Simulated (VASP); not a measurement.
# Tl (P6_3/mmc) in VASP: further runs

Runs on Tl. Level: PBEsol. Tasks: relaxation of shape and atoms at fixed volume, relaxation of cell and atoms.

Everything below comes from runs of VASP 6.6.1. Logs are shortened: lines on timing, memory, paths and dates and some standing lists are left out, and cuts for length are marked.

## Step 1: The cell of the first run

Symmetry: P6_3/mmc, No. 194, hexagonal system. Conventional cell: a = 3.362 Å, b = 3.362 Å, c = 5.372 Å, α = 90.00°, β = 90.00°, γ = 120.00°. Within 4.4 Å of Tl (site symmetry -6m2) lie 12 Tl at 3.31 to 3.36 Å.

## Step 2: Relaxation of shape and atoms at fixed volume, PBEsol

INCAR

```
SYSTEM = Tl
PREC     = Accurate       ! precision mode
ENCUT    = 600            ! plane-wave cutoff, eV
EDIFF    = 1E-6           ! SCF threshold, eV
ISMEAR   = -1             ! smearing method
SIGMA    = 0.08           ! smearing width, eV
LREAL    = .FALSE.        ! projectors in reciprocal space
LASPH    = .TRUE.         ! aspherical terms in the spheres
NELM     = 60             ! most SCF steps
ALGO     = Normal         ! electronic algorithm
ISIF     = 4              ! what is computed and relaxed
LWAVE    = .FALSE.        ! write WAVECAR
LCHARG   = .FALSE.        ! write CHGCAR
GGA      = PS             ! functional
IBRION   = 2              ! ionic algorithm
NSW      = 50             ! ionic steps
EDIFFG   = -0.005         ! ionic threshold
```

KPOINTS

```
Automatic mesh
0
G
  14 14 8
  0 0 0
```

POSCAR

```
Tl
1.0
    3.3624728742      0.0000000000      0.0000000000
   -1.6812364371      2.9119869286      0.0000000000
    0.0000000000      0.0000000000      5.3720723719
Tl
2
Direct
    0.3333333333      0.6666666667      0.2500000000
    0.6666666667      0.3333333333      0.7500000000
```

Potentials or basis: VASP PAW PBE potentials, release 64 (Tl_d).

Started as:

```sh
$ cat potpaw_PBE.64/Tl_d/POTCAR > POTCAR
$ mpirun -np 1 vasp_std > vasp.out
```

OUTCAR:

```text
SYSTEM = Tl
   PREC = Accurate
   ENCUT = 600
   EDIFF = 1E-6
   ISMEAR = -1
   LREAL = .FALSE.
   LASPH = .TRUE.
   NELM = 60
   ISIF = 4
   GGA = PS
   IBRION = 2
   NSW = 50
   EDIFFG = -0.005

 ion  position               nearest neighbor table
   1  0.333  0.667  0.250-   2 3.31   2 3.31   2 3.31   2 3.31   2 3.31   2 3.31
   2  0.667  0.333  0.750-   1 3.31   1 3.31   1 3.31   1 3.31   1 3.31   1 3.31

  LATTYP: Found a hexagonal cell.
 ALAT       =     3.3624728742
 C/A-ratio  =     1.5976552296

  Lattice vectors:

 A1 = (   3.3624728742,   0.0000000000,   0.0000000000)
 A2 = (  -1.6812364371,   2.9119869286,   0.0000000000)
 A3 = (   0.0000000000,   0.0000000000,   5.3720723719)

Analysis of symmetry for initial positions (statically):
=====================================================================
 Subroutine PRICEL returns:
 Original cell was already a primitive cell.

 Routine SETGRP: Setting up the symmetry group for a
 hexagonal supercell.

 Subroutine GETGRP returns: Found 24 space group operations
 (whereof 12 operations were pure point group operations)
 out of a pool of 24 trial point group operations.

The static configuration has the point symmetry D_3d.
 The point group associated with its full space group is D_6h.

Analysis of symmetry for dynamics (positions and initial velocities):
=====================================================================
 Subroutine PRICEL returns:
 Original cell was already a primitive cell.

 Routine SETGRP: Setting up the symmetry group for a
 hexagonal supercell.

 Subroutine GETGRP returns: Found 24 space group operations
 (whereof 12 operations were pure point group operations)
 out of a pool of 24 trial point group operations.

The dynamic configuration has the point symmetry D_3d.
 The point group associated with its full space group is D_6h.

 Subroutine INISYM returns: Found 24 space group operations
 (whereof 12 operations are pure point group operations),
 and found     1 'primitive' translations

----------------------------------------------------------------------------------------

                                     Primitive cell

  volume of cell :      52.6005

  direct lattice vectors                    reciprocal lattice vectors
     3.362472874  0.000000000  0.000000000     0.297400169  0.171704067  0.000000000
[... 95 lines left out ...]
   TEBEG  =    0.0;   TEEND  =   0.0 temperature during run
   PSTRESS=    0.0 pullay stress
   NELECT =      26.0000    total number of electrons
   NUPDOWN=      -1.0000    fix difference up-down
   EMIN   =  10.00;   EMAX   =-10.00  energy-range for DOS
   EFERMI =   0.00;   METHOD = LEGACY
   ISMEAR =    -1;   SIGMA  =   0.08  broadening in eV -4-tet -1-fermi 0-gaus
   EFERMI_NEDOS =   21; number of points for ismear=-14 and -15
   IALGO  =     38    algorithm
   IMIX   =      4    mixing-type and parameters
     AMIX     =   0.40;   BMIX     =  1.00
     AMIX_MAG =   1.60;   BMIX_MAG =  1.00
  volume/ion in A,a.u.               =      26.30       177.48
  Fermi-wavevector in a.u.,A,eV,Ry     =   1.294402  2.446066 22.796251  1.675477
  Thomas-Fermi vector in A             =   2.425987
   LORBIT       =      0    0 simple, 1 ext, 2 COOP (PROOUT), +10 PAW based schemes
   GGA     = PS    functional components
   LHFCALC =     F    Hartree Fock is set to
   AEXX    =    0.0000 exact exchange contribution
   IVDW    =     0    specifies the selected vdW correction
   LEPSILON=     F    determine dielectric tensor
   LRPA    =     F    only Hartree local field effects (RPA)
 conjugate gradient relaxation of ions
 non-spin polarized calculation
  energy-cutoff  :      600.00
  volume of cell :       52.60
 maximum number of plane-waves:      1785
 NGX is ok and might be reduce to    28

--------------------------------------- Ionic step        1  -------------------------------------------

 number of electron      25.9999999 magnetization

 Free energy of the ion-electron system (eV)
  ---------------------------------------------------
  ext. energy  EPLUGINS =         0.00000000
  ---------------------------------------------------
  free energy    TOTEN  =        -5.21491368 eV

  energy without entropy =       -5.19576704  energy(sigma->0) =       -5.20534036

------------------------ aborting loop because EDIFF is reached ----------------------------------------

  FORCE on cell =-STRESS in cart. coord.  units (eV):
  Direction    XX          YY          ZZ          XY          YZ          ZX
  --------------------------------------------------------------------------------------
  -------------------------------------------------------------------------------------
  Total        1.2068609      1.2068609      1.3408729      0.0000000      0.0000000      0.0000000
  in kB       36.7601890     36.7601890     40.8421052      0.0000000      0.0000000      0.0000000
  external PRESSURE =      38.1208277 kB  Pullay stress =       0.0000000 kB
[... 95 lines left out ...]
--------------------------------------- Ionic step        4  -------------------------------------------

 number of electron      26.0000000 magnetization

 Free energy of the ion-electron system (eV)
  ---------------------------------------------------
  ext. energy  EPLUGINS =         0.00000000
  ---------------------------------------------------
  free energy    TOTEN  =        -5.21564234 eV

  energy without entropy =       -5.19688297  energy(sigma->0) =       -5.20626266

 E-fermi :   7.3490     XC(G=0): -10.7927

 val. band max:        7.3447102581   @ k =   0.1429   0.0714   0.2500
 cond. band min:       7.4063131644   @ k =   0.2857   0.2143   0.3750
 fundamental gap:      0.0616029063
 Fermi energy:         7.3489520256

 k-point     1 :       0.0000    0.0000    0.0000
  band No.  band energies     occupation
      1      -4.6660      2.00000
      2      -4.3536      2.00000
      3      -4.3147      2.00000
      4      -4.3147      2.00000
      5      -4.2490      2.00000
      6      -4.2490      2.00000
[... 457 lines left out ...]
      4      -4.2737      2.00000
      5      -4.2138      2.00000
      6      -4.1500      2.00000
[... 9 lines left out ...]
     16      10.0871      0.00000
     17      10.6637      0.00000

 [... further k-points ...]

------------------------ aborting loop because EDIFF is reached ----------------------------------------

  FORCE on cell =-STRESS in cart. coord.  units (eV):
  Direction    XX          YY          ZZ          XY          YZ          ZX
  --------------------------------------------------------------------------------------
  -------------------------------------------------------------------------------------
  Total        1.2384007      1.2384007      1.2461341      0.0000000     -0.0000000      0.0000000
  in kB       37.7208716     37.7208716     37.9564240      0.0000000     -0.0000000      0.0000000
  external PRESSURE =      37.7993891 kB  Pullay stress =       0.0000000 kB
[... 17 lines left out ...]
  FREE ENERGIE OF THE ION-ELECTRON SYSTEM (eV)
  ---------------------------------------------------
  free  energy   TOTEN  =        -5.2156423380 eV

  energy  without entropy=       -5.1968829730  energy(sigma->0) =       -5.20626266

 reached required accuracy - stopping structural energy minimisation
```

OSZICAR:

```text
N       E                     dE             d eps       ncg     rms          rms(c)
DAV:   1     0.137590966897E+03    0.13759E+03   -0.15792E+04  4080   0.164E+03
DAV:   2    -0.301490160275E+01   -0.14061E+03   -0.13906E+03  4265   0.322E+02
DAV:   3    -0.529364927406E+01   -0.22787E+01   -0.22621E+01  4891   0.361E+01
DAV:   4    -0.530618871995E+01   -0.12539E-01   -0.12523E-01  4589   0.265E+00
[... 23 lines left out ...]
DAV:   1    -0.522157676768E+01   -0.61848E-02   -0.25783E-01  4204   0.397E+00    0.334E-01
DAV:   2    -0.521759657266E+01    0.39802E-02   -0.27213E-03  4179   0.550E-01    0.200E-01
DAV:   3    -0.521562963946E+01    0.19669E-02   -0.38877E-03  4302   0.622E-01    0.222E-02
DAV:   4    -0.521564216881E+01   -0.12529E-04   -0.22612E-04  4228   0.138E-01    0.111E-02
DAV:   5    -0.521564233801E+01   -0.16920E-06   -0.30237E-06  3935   0.206E-02
   4 F= -.52156423E+01 E0= -.52062627E+01  d E =-.728653E-03
```

CONTCAR:

```text
Tl
   1.00000000000000
     3.3476752858953929    0.0000000000000000    0.0000000000000000
    -1.6738376429476964    2.8991718412150429    0.0000000000000000
    -0.0000000000000000    0.0000000000000000    5.4196692263477360
  Tl
     2
Direct
     0.3333333332999970    0.6666666667000030    0.2500000000000000
     0.6666666667000030    0.3333333332999970    0.7500000000000000

  0.00000000E+00  0.00000000E+00  0.00000000E+00
  0.00000000E+00  0.00000000E+00  0.00000000E+00
```

It took 1.7 min on 1 thread of AMD EPYC 9R45 (Zen 5), shared host; peak memory 0.23 GiB.

Results:

```yaml
Free_energy: -5.2156 eV
Energy_gained_by_relaxing: 0.4 meV/atom
Ionic_steps: 4
Pressure_after_relaxing: 3.8 GPa
Band_gap_on_the_k_mesh: zero (bands 13 and 14 overlap by 6.25 eV)
```

Step by step:
| step | energy change (eV) | largest force (eV/Å) | pressure (GPa) | volume (Å³) |
| --- | --- | --- | --- | --- |
| 1 | 0.0000 | 0.0000 | 3.81 | 52.60 |
| 2 | -0.0003 | 0.0000 | 3.81 | 52.60 |
| 3 | -0.0005 | 0.0000 | 3.80 | 52.60 |
| 4 | -0.0007 | 0.0000 | 3.78 | 52.60 |

Final structure:
```cif
data_structure
_symmetry_space_group_name_H-M 'P 1'
_symmetry_Int_Tables_number 1
_cell_length_a 3.3477
_cell_length_b 3.3477
_cell_length_c 5.4197
_cell_angle_alpha 90.000
_cell_angle_beta 90.000
_cell_angle_gamma 120.000
_cell_volume 52.60
loop_
_atom_site_label
_atom_site_type_symbol
_atom_site_fract_x
_atom_site_fract_y
_atom_site_fract_z
_atom_site_occupancy
Tl1 Tl 0.33333 0.66667 0.25000 1
Tl2 Tl 0.66667 0.33333 0.75000 1
```

Levels at points of the mesh, in eV from the Fermi level:
```tsv
k point	band 10	band 11	band 12	band 13	band 14	band 15	band 16	band 17
(0.00, 0.00, 0.00)	-11.10	-10.72	-5.25	-3.32	8.66	8.66	10.47	10.89
(0.50, 0.00, 0.00)	-11.02	-5.85	-4.86	-0.69	0.34	1.28	3.91	4.08
(0.00, 0.00, 0.50)	-11.23	-9.16	-9.16	3.39	3.39	9.68	9.68	9.68
(0.50, 0.00, 0.50)	-11.04	-4.69	-4.69	-2.63	-2.63	5.89	5.89	6.43
```

Caveat: the PAW data sets were made with another functional, which shifts forces and pressure a little; spin-orbit coupling is left out, which moves the levels of the heavy elements.

## Step 3: Relaxation of cell and atoms, PBEsol

This run uses another cell than the first one, of 28.59 Å³/atom.

INCAR

```
SYSTEM = Tl
  PREC = Accurate
  ENCUT = 600
  EDIFF = 1E-6
  ISMEAR = -1
  SIGMA = 0.08
  LREAL = .FALSE.
  LASPH = .TRUE.
  NELM = 100
  ALGO = Normal
  ISIF = 3
  LWAVE = .FALSE.
  LCHARG = .FALSE.
  GGA = PS
  IBRION = 2
  NSW = 60
  EDIFFG = -0.005
```

KPOINTS

```
regular mesh
0
G
  14 14 8
  0 0 0
```

POSCAR

```
Tl
1.0
    3.4415421065      0.0000000000      0.0000000000
   -1.7207710533      2.9804628924      0.0000000000
    0.0000000000      0.0000000000      5.5752982126
Tl
2
Direct
    0.3333333333      0.6666666667      0.2500000000
    0.6666666667      0.3333333333      0.7500000000
```

Potentials or basis: VASP PAW PBE potentials, release 64 (Tl_d).

Started as:

```sh
$ cat potpaw_PBE.64/Tl_d/POTCAR > POTCAR
$ mpirun -np 1 vasp_std > vasp.out
```

It took 6.6 min on 1 thread of AMD EPYC 9R45 (Zen 5), shared host; peak memory 0.26 GiB.

Results (log left out):

```
Free energy                           : -5.2658 eV
Relaxed volume                        : 28.60 Å³/atom
Relaxed cell                          : a = 3.457 Å, b = 3.457 Å, c = 5.527 Å, α = 90.00°, β = 90.00°, γ = 120.00°
Space group after relaxing (to 0.1 Å) : P6_3/mmc (No. 194)
Energy gained by relaxing             : 0.1 meV/atom
Ionic steps                           : 17
Pressure after relaxing               : 0.0 GPa
Band gap on the k mesh                : zero (bands 13 and 14 overlap by 5.78 eV)
```

Step by step:
```tsv
step	energy change (eV)	largest force (eV/Å)	pressure (GPa)	volume (Å³)
1	0.0000	0.0000	-0.02	57.19
2	-0.0001	0.0000	0.02	57.16
3	-0.0002	0.0000	0.09	57.08
4	-0.0002	0.0000	0.00	57.15
5	-0.0002	0.0000	0.00	57.17
6	-0.0002	0.0000	-0.03	57.21
7	-0.0002	0.0000	-0.09	57.30
8	-0.0002	0.0000	-0.02	57.24
9	-0.0002	0.0000	-0.06	57.27
10	-0.0003	0.0000	-0.05	57.27
11	-0.0003	0.0000	-0.05	57.28
12	-0.0003	0.0000	-0.05	57.28
13	-0.0003	0.0000	-0.05	57.28
14	-0.0003	0.0000	-0.05	57.29
15	-0.0003	0.0000	-0.05	57.28
16	-0.0003	0.0000	-0.05	57.28
17	-0.0003	0.0000	0.02	57.20
```

Final structure:
```
Tl
1.0
     3.45698    0.00000    0.00000
    -1.72849    2.99384    0.00000
     0.00000    0.00000    5.52690
Tl
2
Direct
  0.33333 0.66667 0.25000
  0.66667 0.33333 0.75000
```

Levels at points of the mesh, in eV from the Fermi level:
| k point | band 11 | band 12 | band 13 | band 14 | band 15 | band 16 |
| --- | --- | --- | --- | --- | --- | --- |
| (0.00, 0.00, 0.00) | -10.09 | -5.15 | -2.90 | 7.94 | 7.94 | 10.02 |
| (0.50, 0.00, 0.00) | -5.82 | -4.74 | -0.74 | 0.46 | 1.29 | 3.75 |
| (0.00, 0.00, 0.50) | -8.66 | -8.66 | 3.31 | 3.31 | 8.92 | 8.92 |
| (0.50, 0.00, 0.50) | -4.76 | -4.76 | -2.33 | -2.33 | 5.51 | 5.51 |

Caveat: the PAW data sets were made with another functional, which shifts forces and pressure a little; spin-orbit coupling is left out, which moves the levels of the heavy elements.

The gap in the log of VASP goes by the Fermi energy; the results here count the filled bands.